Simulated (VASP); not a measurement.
# CuO (Cc) in VASP: settings compared, part 2 of 2

VASP 6.6.1.

### Step 4. Single point, LDA

Contents of INCAR:

```
  PREC = Accurate
  ENCUT = 520
  EDIFF = 1E-6
  ISMEAR = -1
  SIGMA = 0.05
  LREAL = F
  LASPH = T
  NELM = 80
  ALGO = Normal
  ISIF = 2
  LWAVE = F
  LCHARG = T
  LELF = T
  LVHAR = T
  NBANDS = 25
```

Contents of KPOINTS:

```
regular mesh
0
Gamma
  10 10 5
```

Contents of POSCAR:

```
CuO
1.0
    2.3446497600     -1.7133998200      0.0000000000
    2.3446497600      1.7133998200      0.0000000000
   -0.8605499100      0.0000000000      5.0594394800
Cu O
2 2
Direct
    0.0032000000      0.4968000000      0.0000000000
    0.4968000000      0.0032000000      0.5000000000
    0.5714000000      0.4056000000      0.2537000000
    0.4056000000      0.5714000000      0.7537000000
```

Potentials or basis: VASP PAW LDA potentials, release 64 (Cu, O).

Launch:

```
$ cat potpaw_LDA.64/Cu/POTCAR potpaw_LDA.64/O/POTCAR > POTCAR
$ mpirun -np 1 vasp_std > vasp.out
```

Run time: 61 s. Hardware: 1 thread of Intel Xeon 6975P-C (Granite Rapids), shared host; peak memory 0.22 GiB.

It converged, with:

```yaml
Free_energy: -23.1052 eV
Pressure: -8.8 GPa
Largest_force: 0.784 eV/Å
Band_gap_on_the_k_mesh: zero (bands 17 and 18 overlap by 0.61 eV)
```

Forces in eV/Å, atoms in the order of the input:
```
Cu  -0.586  0.306  0.221
Cu  -0.586 -0.306  0.221
O    0.586  0.470 -0.221
O    0.586 -0.470 -0.221
```

Stress tensor (GPa, compression positive):
```
 -9.57   0.00  -0.34
  0.00  -5.50   0.00
 -0.34   0.00 -11.28
```

Levels at points of the mesh, in eV from the Fermi level:
```csv
k point,band 13,band 14,band 15,band 16,band 17,band 18,band 19,band 20,band 21,band 22
"(0.00, 0.00, 0.00)",-2.30,-2.21,-2.13,-1.62,0.24,0.92,1.74,5.99,8.08,13.19
"(0.50, 0.00, 0.00)",-2.02,-1.57,-1.46,-1.38,-0.04,0.29,4.80,6.26,6.89,10.98
"(0.50, 0.50, 0.00)",-2.12,-2.12,-1.69,-1.20,-0.63,1.07,3.30,6.93,8.47,9.89
```

Caveat: the stress differs along the axes, from -11 to -5 GPa; semilocal functionals often make such compounds metallic where correlation or magnetic order opens a gap, which also shifts bond lengths. With open d or f shells a metallic result of LDA can be an artefact of self-interaction; +U or a hybrid may open a gap.

### Step 5. Single point, BLYP

Contents of INCAR:

```
  PREC = Accurate
  ENCUT = 520
  EDIFF = 1E-7
  ISMEAR = -1
  SIGMA = 0.05
  LREAL = False
  LASPH = True
  NELM = 60
  ALGO = Normal
  ISIF = 2
  LWAVE = False
  LCHARG = True
  GGA = B5
  ALDAX = 1.0
  AGGAX = 1.0
  AGGAC = 1.0
  ALDAC = 0.0
  LELF = True
  LVHAR = True
  NBANDS = 25
```

Contents of KPOINTS:

```
Automatic mesh
0
Gamma
  10 10 5
```

POSCAR is that of step 4.

Potentials or basis: VASP PAW PBE potentials, release 64 (Cu, O).

Launch:

```
$ cat potpaw_PBE.64/Cu/POTCAR potpaw_PBE.64/O/POTCAR > POTCAR
$ mpirun -np 1 vasp_std > vasp.out
```

OUTCAR:

```text
PREC = Accurate
   ENCUT = 520
   EDIFF = 1E-7
   ISMEAR = -1
   LREAL = False
   LASPH = True
   NELM = 60
   ISIF = 2
   GGA = B5

 ion  position               nearest neighbor table
   1  0.003  0.497  0.000-   4 1.91   3 1.93   4 1.98   3 2.02
   2  0.497  0.003  0.500-   3 1.91   4 1.93   3 1.98   4 2.02
   3  0.571  0.406  0.254-   2 1.91   1 1.93   2 1.98   1 2.02
   4  0.406  0.571  0.754-   1 1.91   2 1.93   1 1.98   2 2.02

  LATTYP: Found a base centered monoclinic cell.
[... 875 lines left out ...]
  Direction    XX          YY          ZZ          XY          YZ          ZX
  --------------------------------------------------------------------------------------
  -------------------------------------------------------------------------------------
  Total        3.3304895      3.3923127      3.3713427      0.0000000      0.0000000     -0.5149059
  in kB      131.2651834    133.7018327    132.8753395      0.0000000      0.0000000    -20.2940775
  external PRESSURE =     132.6141185 kB  Pullay stress =       0.0000000 kB

 VOLUME and BASIS-vectors are now :
 -----------------------------------------------------------------------------
  energy-cutoff  :      520.00
  volume of cell :       40.65
      direct lattice vectors                 reciprocal lattice vectors
     2.344649760 -1.713399820  0.000000000     0.213251467 -0.291817470  0.036271514
     2.344649760  1.713399820  0.000000000     0.213251467  0.291817470  0.036271514
    -0.860549910  0.000000000  5.059439480     0.000000000  0.000000000  0.197650353

 POSITION                                       TOTAL-FORCE (eV/Angst)
 -----------------------------------------------------------------------------------
      1.17232      0.84573      0.00000        -0.679640      0.381952      0.266350
      0.74205     -0.84573      2.52972        -0.679640     -0.381952      0.266350
      2.07240     -0.28408      1.28358         0.679640      0.223476     -0.266350
      1.64213      0.28408      3.81330         0.679640     -0.223476     -0.266350
 -----------------------------------------------------------------------------------
    total drift:                               -0.000343      0.000000     -0.000393

  FREE ENERGIE OF THE ION-ELECTRON SYSTEM (eV)
  ---------------------------------------------------
  free  energy   TOTEN  =       -17.8823619768 eV

  energy  without entropy=      -17.8632781167  energy(sigma->0) =      -17.87282005
```

stdout:

```text
POSCAR found type information on POSCAR CuO
 POSCAR found :  2 types and       4 ions
 scaLAPACK will be used
 -----------------------------------------------------------------------------
|                                                                             |
|                                                                             |
|     You enforced a specific xc type in the INCAR file but a different       |
|     I HOPE YOU KNOW WHAT YOU ARE DOING!                                     |
|                                                                             |
 -----------------------------------------------------------------------------

 LDA part: xc-table for (Slater(with rela. corr.)+VWN5), standard interpolation
 POSCAR, INCAR and KPOINTS ok, starting setup
 FFT: planning ... GRIDC
 FFT: planning ... GRID_SOFT
 FFT: planning ... GRID
 WAVECAR not read
 entering main loop
```

Wall time 83 s (1 thread of Intel Xeon 6975P-C (Granite Rapids), shared host); peak memory 0.24 GiB.

What came out:

```yaml
Free_energy: -17.8824 eV
Pressure: 13.3 GPa
Largest_force: 0.824 eV/Å
Band_gap_on_the_k_mesh: zero (bands 17 and 18 overlap by 0.60 eV)
```

Forces on the atoms (eV/Å):
```
Cu  -0.680  0.382  0.266
Cu  -0.680 -0.382  0.266
O    0.680  0.223 -0.266
O    0.680 -0.223 -0.266
```

Caveat: the cell stands under pressure; the PAW data sets were made with another functional, which shifts forces and pressure a little; semilocal functionals often make such compounds metallic where correlation or magnetic order opens a gap, which also shifts bond lengths. With open d or f shells a metallic result of BLYP can be an artefact of self-interaction; +U or a hybrid may open a gap.

### Step 6. Single point, r2SCAN

POSCAR is that of step 5.

Contents of INCAR.step1:

```
SYSTEM = CuO
PREC = Accurate
ENCUT = 1480
ISMEAR = -1
SIGMA = 0.05
LREAL = .False.
LASPH = .True.
NELM = 120
NBANDS = 33
GGA = PE
ALGO = Normal
EDIFF = 1E-5
LWAVE = .True.
LCHARG = .False.
GGA_COMPAT = .False.
```

Contents of INCAR.step2:

```
SYSTEM = CuO
PREC = Accurate
ENCUT = 1480
EDIFF = 1E-6
ISMEAR = -1
SIGMA = 0.05
LREAL = .False.
LASPH = .True.
NELM = 120
ALGO = Normal
ISIF = 2
LWAVE = .False.
LCHARG = .True.
METAGGA = R2SCAN
LMIXTAU = .True.
LELF = .True.
LVHAR = .True.
NBANDS = 33
ISTART = 1
GGA_COMPAT = .False.
```

Contents of KPOINTS:

```
Automatic mesh
0
Gamma
  6 6 3
  0 0 0
```

Potentials or basis: VASP PAW PBE potentials, release 64 (Cu_sv_GW, O_h).

Launch:

```
$ cat potpaw_PBE.64/Cu_sv_GW/POTCAR potpaw_PBE.64/O_h/POTCAR > POTCAR
$ cp INCAR.step1 INCAR
$ mpirun -np 1 vasp_std > vasp.out
$ cp INCAR.step2 INCAR
$ mpirun -np 1 vasp_std > vasp.out
```

Run time: 7.7 min. Hardware: 1 thread of Intel Xeon Platinum 8488C (Sapphire Rapids), shared host; peak memory 0.45 GiB.

The run converged. Its results:

```yaml
Free_energy: -36.5878 eV
Pressure: -1.6 GPa
Largest_force: 0.718 eV/Å
Band_gap_on_the_k_mesh: zero (bands 25 and 26 overlap by 0.46 eV)
```

Forces in eV/Å, atoms in the order of the input:
```
Cu  -0.588  0.335  0.242
Cu  -0.588 -0.335  0.242
O    0.588  0.329 -0.242
O    0.588 -0.329 -0.242
```

Stress tensor (GPa, compression positive):
```
-2.30  0.00 -1.14
 0.00 -0.10  0.00
-1.14  0.00 -2.47
```

Levels at points of the mesh, in eV from the Fermi level:
```
           k point  band 21  band 22  band 23  band 24  band 25  band 26  band 27  band 28  band 29  band 30
(0.00, 0.00, 0.00)    -2.53    -2.44    -2.34    -1.89     0.17     0.91     1.97     6.46     8.64    13.92
(0.50, 0.00, 0.00)    -2.31    -1.82    -1.69    -1.59    -0.04     0.28     5.24     6.76     7.39    11.68
(0.50, 0.50, 0.00)    -2.37    -2.31    -1.71    -1.42    -0.79     1.07     3.67     7.48     8.94    10.61
```

Caveat: the k points lie up to 0.41 Å⁻¹ apart; semilocal functionals underestimate gaps, and a narrow one can read as zero; the PAW data sets were made with another functional, which shifts forces and pressure a little; semilocal functionals often make such compounds metallic where correlation or magnetic order opens a gap, which also shifts bond lengths.

### Step 7. Overview

| task | level | potentials or basis | U | cell | k mesh | cutoff (eV) | gap on the mesh (eV) | pressure (GPa) | largest force (eV/Å) |
| --- | --- | --- | --- | --- | --- | --- | --- | --- | --- |
| single point | BLYP | VASP PAW PBE potentials, release 64 (Cu_sv_GW, O) | - | as given | 10 × 10 × 5 | 820 | none | 12.0 | 0.81 |
| relaxation of cell and atoms | PBE+U | VASP PAW PBE potentials, release 64 (Cu, O) | Cu d U = 4.5 eV | relaxed | 10 × 10 × 5 | 600 | none | -0.1 | 0.01 |
| single point | LDA | VASP PAW LDA potentials, release 64 (Cu, O) | - | as given | 10 × 10 × 5 | 520 | none | -8.8 | 0.78 |
| single point | BLYP | VASP PAW PBE potentials, release 64 (Cu, O) | - | as given | 10 × 10 × 5 | 520 | none | 13.3 | 0.82 |
| single point | r2SCAN | VASP PAW PBE potentials, release 64 (Cu_sv_GW, O_h) | - | as given | 6 × 6 × 3 | 1480 | none | -1.6 | 0.72 |

Alike in all rows: no spin polarisation; smearing fermi-dirac 0.05 eV.

Caveats: some runs use coarse meshes; semilocal functionals often make such compounds metallic where correlation or magnetic order opens a gap, which also shifts bond lengths (at least some runs); the PAW data sets were made with another functional, which shifts forces and pressure a little (at least some runs); the cell stands under pressure (at least some runs); U without spin polarisation on a metal has little footing (at least some runs); the stress differs along the axes, from -11 to -5 GPa (at least some runs); semilocal functionals underestimate gaps, and a narrow one can read as zero (at least some runs).

Total energies depend on the potentials used, so only differences within one code and one set of settings carry meaning.
